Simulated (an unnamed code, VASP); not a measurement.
CeHf3O8 in VASP and in the unnamed code

```xyz
12
Lattice="3.6520 -5.1971 0.0000 3.6520 5.1971 0.0000 0.0000 0.0000 3.6818" Properties=species:S:1:pos:R:3 pbc="T T T"
Ce    3.6520    0.0000    0.0000
Hf    0.0000    0.0000    0.0000
Hf    1.8260    2.5985    1.8409
Hf    1.8260   -2.5985    1.8409
O     3.6520   -3.9263    1.8409
O     5.5526   -1.3393    0.0000
O     1.7515   -1.3393    0.0000
O     3.6520    1.3991    1.8409
O     3.6520   -1.3991    1.8409
O     5.5526    1.3393    0.0000
O     1.7515    1.3393    0.0000
O     3.6520    3.9263    1.8409
```

Alike in both runs: functional PBE; k mesh 4 × 4 × 6; occupations gaussian, width 0.1 eV; no spin polarisation.

The unnamed code relaxed the structure, and its values are those at the end. VASP's run is a single point on that final structure, the one shown.

|  | VASP | unnamed code |
| --- | --- | --- |
| version | VASP 6.6.1 | unnamed code |
| potentials or method | VASP PAW PBE potentials, release 64 (Ce, Hf_pv, O) | scalar-relativistic, plane waves, PAW |
| plane-wave cutoff (eV) | 520 | 420 |
| valence electrons in the cell | 90 | 138 |

|  | VASP | unnamed code | unnamed code less VASP |
| --- | --- | --- | --- |
| gap on the k mesh at the Fermi level (eV) | 1.55 | 1.54 | -0.006 |
| least direct gap on the mesh (eV) | 1.58 | 1.58 | -0.005 |
| pressure (GPa) | -2.5 | 0.0 | +2.48 |
| rms of the force components (eV/Å) | 0.051 | 0.002 | -0.0481 |

With one functional, cell and mesh, what is left measures potentials, basis and numerics. VASP's potentials hold 90 valence electrons a cell and the unnamed code's 138, so a difference there can come from the potentials and not from the codes.

Neither program's run includes spin-orbit coupling.

Cost of the runs:

- unnamed code: 56 s of wall time on 1 thread of an Arm Neoverse V2, started by `dft run input.yaml --threads 1 --pin off --max-ram 2560MiB --backend cpu --events-out ev --progress --plain --runs-dir out`.

Each time is that of a single run on a host shared with other jobs, which can slow it. The unnamed code's time covers its whole relaxation, of 2 steps. The unnamed code was a development build. These times show the scale of the cost.
